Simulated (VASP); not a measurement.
Here is a VASP 6.6.1 calculation.

File INCAR:

```
PREC     = Accurate       # precision mode
ENCUT    = 910            # plane-wave cutoff, eV
EDIFF    = 1E-6           # SCF threshold, eV
ISMEAR   = -1             # smearing method
SIGMA    = 0.05           # smearing width, eV
LREAL    = False          # projectors in reciprocal space
LASPH    = True           # aspherical terms in the spheres
NELM     = 200            # most SCF steps
ALGO     = Normal         # electronic algorithm
ISIF     = 2              # what is computed and relaxed
LWAVE    = False          # write WAVECAR
LCHARG   = False          # write CHGCAR
ISPIN    = 2              # spin polarisation
MAGMOM   = 1 1 1 1 1 1 1 1 1 1 1 1 # initial moments
LORBIT   = 11             # projections on sites
GGA      = PE             # functional
NBANDS   = 52             # bands
GGA_COMPAT= False
```

KPOINTS

```
regular mesh
0
Gamma
  1 1 1
```

Contents of POSCAR:

```
O
1.0
    6.0876040000      0.0000000000      0.0000000000
    0.0000000000      6.0876040000      0.0000000000
    0.0000000000      0.0000000000      6.0876040000
O
12
Direct
    0.2671165864      0.2547307611      0.4048390795
    0.1310860562      0.3959685945      0.3626549953
    0.6141825257      0.5496415338      0.7280696970
    0.5273010531      0.7033473268      0.6503379655
    0.9454130065      0.9950877225      0.4279844747
    0.8439280873      0.8225896428      0.4261775240
    0.1777875171      0.7154867498     -0.0123201181
    0.3146229617      0.8423346854      0.0724587210
    1.0230790308      0.2531866396      0.8942598763
    0.9926894062      0.0702410998      0.8515337069
    0.6135583064      0.3666631404      0.2584596501
    0.5643106878      0.2737365965      0.0805078648
```

Potentials or basis: VASP PAW PBE potentials, release 64 (O_h).

The run is started by

```bash
$ cat potpaw_PBE.64/O_h/POTCAR > POTCAR
$ mpirun -np 1 vasp_gam > vasp.out
```

Problem. Estimate the net moment.

Solution. 12.00 μB per cell.

Problem. Estimate the largest force.

Solution. 5.334 eV/Å.

Problem. Predict the pressure.

Solution. 3.0 GPa.

Stress tensor (GPa, compression positive):
```
 2.27 -0.56 -1.24
-0.56  6.32 -1.86
-1.24 -1.86  0.51
```

Caveat: the k points lie up to 1.03 Å⁻¹ apart; the cutoff is under 1.25 times the usual one of these potentials, so pressure, stress and relaxed cells hold a basis-set (Pulay) error.

Cost: the PBE single point behind this (12 atoms in its input) took 47 s (wall time) on one MPI rank of Intel Xeon 6975P-C (Granite Rapids). The host was shared, so the time is rough.
